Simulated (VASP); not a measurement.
Set up this calculation in VASP 6.6.1, as the native input.

| Property | Result |
| --- | --- |
| Task | relaxation of cell and atoms |
| Functional | PBE |
| Dispersion | D3(BJ) |
| Potentials or basis | VASP PAW PBE potentials, release 64 (Cd, S) |
| Cutoff | 600 eV |
| k mesh | 12 × 12 × 4 |
| Occupations | gaussian, width 0.01 eV |
| Spin | no spin polarisation |
| Dipole correction | no |
| Further INCAR settings | ALGO = Normal; EDIFF = 1e-06; IBRION = 2; EDIFFG = -0.02; NSW = 100; ISIF = 3 |

The structure of CdS lies in POSCAR:

```
CdS
1.0
    4.1500000000      0.0000000000      0.0000000000
   -2.0750000000      3.5940054257      0.0000000000
    0.0000000000      0.0000000000      6.7370000000
Cd S
2 2
Direct
    0.3333333333      0.6666666667      0.0000000000
    0.6666666667      0.3333333333      0.5000000000
    0.3333333333      0.6666666667      0.3750000000
    0.6666666667      0.3333333333      0.8750000000
```

One way to write it, as run:

INCAR

```
PREC = Accurate ; ENCUT = 600
EDIFF = 1E-6 ; ISMEAR = 0
SIGMA = 0.01 ; LREAL = F
LASPH = T ; NELM = 60
ALGO = Normal ; ISIF = 3
LWAVE = F ; LCHARG = F
GGA = PE ; IVDW = 12
IBRION = 2 ; NSW = 100
EDIFFG = -0.02
```

KPOINTS

```
regular mesh
0
Gamma
  12 12 4
```

Potentials or basis: VASP PAW PBE potentials, release 64 (Cd, S).

The run is started by

```sh
$ cat potpaw_PBE.64/Cd/POTCAR potpaw_PBE.64/S/POTCAR > POTCAR
$ mpirun -np 1 vasp_std > vasp.out
```

It gave:

| Quantity | Value |
| --- | --- |
| Relaxed volume | 25.22 Å³/atom |
| Relaxed cell | a = 4.150 Å, b = 4.150 Å, c = 6.766 Å, α = 90.00°, β = 90.00°, γ = 120.00° |
| Space group after relaxing (to 0.1 Å) | P6_3mc (No. 186) |
| Energy gained by relaxing | 0.3 meV/atom |
| Ionic steps | 3 |
| Pressure after relaxing | 0.0 GPa |
| Largest force after relaxing | 0.005 eV/Å |
| Band gap on the k mesh | 1.19 eV |
| Dispersion energy per atom | -0.301 eV |

Run time: 3.8 min on 1 thread of Intel(R) Xeon(R) Platinum 8488C (Sapphire Rapids) (shared host), peak memory 0.34 GiB.
